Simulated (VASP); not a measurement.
A run of VASP 6.6.1:

INCAR

```
SYSTEM = ZnS
ALGO     = Normal         ! electronic algorithm
EDIFF    = 1E-6           ! SCF threshold, eV
ENCUT    = 500            ! plane-wave cutoff, eV
GGA      = CA             ! functional
GGA_COMPAT= .False.      
ISIF     = 2              ! what is computed and relaxed
ISMEAR   = -1             ! smearing method
LASPH    = .True.         ! aspherical terms in the spheres
LCHARG   = .False.        ! write CHGCAR
LREAL    = .False.        ! projectors in reciprocal space
LWAVE    = .False.        ! write WAVECAR
NBANDS   = 16             ! bands
NELM     = 120            ! most SCF steps
PREC     = Accurate       ! precision mode
SIGMA    = 0.08           ! smearing width, eV
```

Contents of KPOINTS:

```
k-points
0
Gamma
  16 16 16
  0 0 0
```

The input POSCAR:

```
ZnS
1.0
    0.0000000000      2.3052448240      2.3052448240
    2.3052448240      0.0000000000      2.3052448240
    2.3052448240      2.3052448240      0.0000000000
Zn S
1 1
Direct
    0.0000000000      0.0000000000      0.0000000000
    0.5000000000      0.5000000000      0.5000000000
```

Potentials or basis: VASP PAW LDA potentials, release 64 (Zn, S).

Run with:

```console
$ cat potpaw_LDA.64/Zn/POTCAR potpaw_LDA.64/S/POTCAR > POTCAR
$ mpirun -np 1 vasp_std > vasp.out
```

Hardware: 1 thread of Intel Xeon 8259CL (shared host).

Question: Estimate the wall time of this run.

Answer: Wall time 58 s on 1 thread of Intel Xeon 8259CL, with other jobs on the host, peak memory 0.17 GiB. Counts: scf iterations 13, k points 145.
